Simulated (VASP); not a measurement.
A run of VASP 6.6.1:

File INCAR:

```
PREC = Accurate
ENCUT = 520
EDIFF = 1E-6
ISMEAR = 0
SIGMA = 0.1
LREAL = False
LASPH = True
NELM = 120
ALGO = Normal
ISIF = 2
LWAVE = False
LCHARG = False
LDIPOL = True
IDIPOL = 3
DIPOL = 0.5 0.5 0.500
GGA = PE
IVDW = 12
NBANDS = 18
GGA_COMPAT = False
NELMDL = -8
```

File KPOINTS:

```
Automatic mesh
0
Gamma
  9 9 1
```

Contents of POSCAR:

```
HfO2
1.0
    3.2425800000      0.0000000000      0.0000000000
   -1.6212900000      2.8081566538      0.0000000000
    0.0000000000      0.0000000000     32.0000000000
Hf O
1 2
Direct
    0.0000000000      0.0000000000      0.5000000000
    0.3333333333      0.6666666667      0.5429723452
    0.6666666667      0.3333333333      0.4570276548
```

Potentials or basis: VASP PAW PBE potentials, release 64 (Hf_pv, O).

Command:

```sh
$ cat potpaw_PBE.64/Hf_pv/POTCAR potpaw_PBE.64/O/POTCAR > POTCAR
$ mpirun -np 1 vasp_std > vasp.out
```

Hardware: 1 thread of Intel Xeon 8481C, with other jobs on the host.

Task: How long does it take, and how much memory?

Result: Wall time 2.8 min on 1 thread of Intel Xeon 8481C (shared host), peak memory 0.4 GiB. Counts: scf iterations 32, k points 12.
